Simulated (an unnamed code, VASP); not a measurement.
**One calculation of HfMg3Cu, two programs**

INCAR

```
SYSTEM = HfMg3Cu
PREC = Accurate ; ENCUT = 520
EDIFF = 1E-6 ; ISMEAR = 0
SIGMA = 0.1 ; LREAL = .False.
LASPH = .True. ; NELM = 100
ALGO = Fast ; ISIF = 2
LWAVE = .False. ; LCHARG = .False.
GGA = PE ; NBANDS = 22
```

KPOINTS

```
Automatic mesh
0
Gamma
  4 4 4
  0 0 0
```

File POSCAR:

```
HfMg3Cu
1.0
    4.2395376900      0.0000000000      0.0000000000
    0.0000000000      4.2395376900      0.0000000000
    0.0000000000      0.0000000000      5.3804376000
Mg Hf Cu
3 1 1
Direct
    0.5000000000      0.5000000000      0.5000000000
    0.0000000000      0.0000000000      0.3169378900
    0.0000000000      0.0000000000      0.6830621100
    0.5000000000      0.5000000000      0.0000000000
    0.0000000000      0.0000000000      0.0000000000
```

Input for the unnamed code:

```yaml
crystal:
  lattice:
    - [4.23953769, 0.0, 0.0]
    - [0.0, 4.23953769, 0.0]
    - [0.0, 0.0, 5.3804376]
  atoms:
    - { symbol: Mg, position: [0.5, 0.5, 0.5] }
    - { symbol: Mg, position: [0.0, 0.0, 0.31693789] }
    - { symbol: Mg, position: [0.0, 0.0, 0.68306211] }
    - { symbol: Hf, position: [0.5, 0.5, 0.0] }
    - { symbol: Cu, position: [0.0, 0.0, 0.0] }
basis:
  ecutwfc: 420
kpoints:
  mp_grid: { grid: [4, 4, 4] }
hamiltonian:
  xc: pbe
scf:
  occupations: { method: gaussian, width: 0.1 }
  lower_state_search: "off"
output:
  forces: true
  stress: true
  eigenvalues: true
```

Alike in both runs: task single point; functional PBE; k mesh 4 × 4 × 4; occupations gaussian, width 0.1 eV; no spin polarisation.

|  | VASP | unnamed code |
| --- | --- | --- |
| version | VASP 6.6.1 | unnamed code |
| potentials or method | VASP PAW PBE potentials, release 64 (Mg, Hf_pv, Cu) | scalar-relativistic, plane waves, PAW |
| plane-wave cutoff (eV) | 520 | 420 |
| valence electrons in the cell | 27 | 75 |

```tsv
	VASP	unnamed code	unnamed code less VASP
gap on the k mesh at the Fermi level (eV)	none	none	-
rms of the force components (eV/Å)	1.629	1.878	+0.2486
```

Atom by atom the forces differ by 0.249 eV/Å (rms over components). A gap of «none» marks a metal or a gap that the smearing closes. With one functional, cell and mesh, what is left measures potentials, basis and numerics. VASP's potentials hold 27 valence electrons a cell and the unnamed code's 75, so a difference there can come from the potentials and not from the codes.

The k mesh is coarse, so the values compare programs but aren't converged. Spin-orbit coupling is off throughout.

How long it took:

|  | unnamed code | VASP |
| --- | --- | --- |
| wall time | 4 s | not given |
| run on | 1 thread | 1 core |
| processor | Intel Xeon at 2.7 GHz | Intel Xeon Platinum 8488C (Sapphire Rapids) |
| launch command | `dft run input.yaml --threads 1 --pin off --max-ram 2560MiB --backend cpu --events-out ev --progress --plain --runs-dir out` | `mpirun -np 1 vasp_std > vasp.out` |

Each run was timed once on a host shared with other jobs, which can slow it. A time includes anything else that the run computed. The unnamed code was a development build.
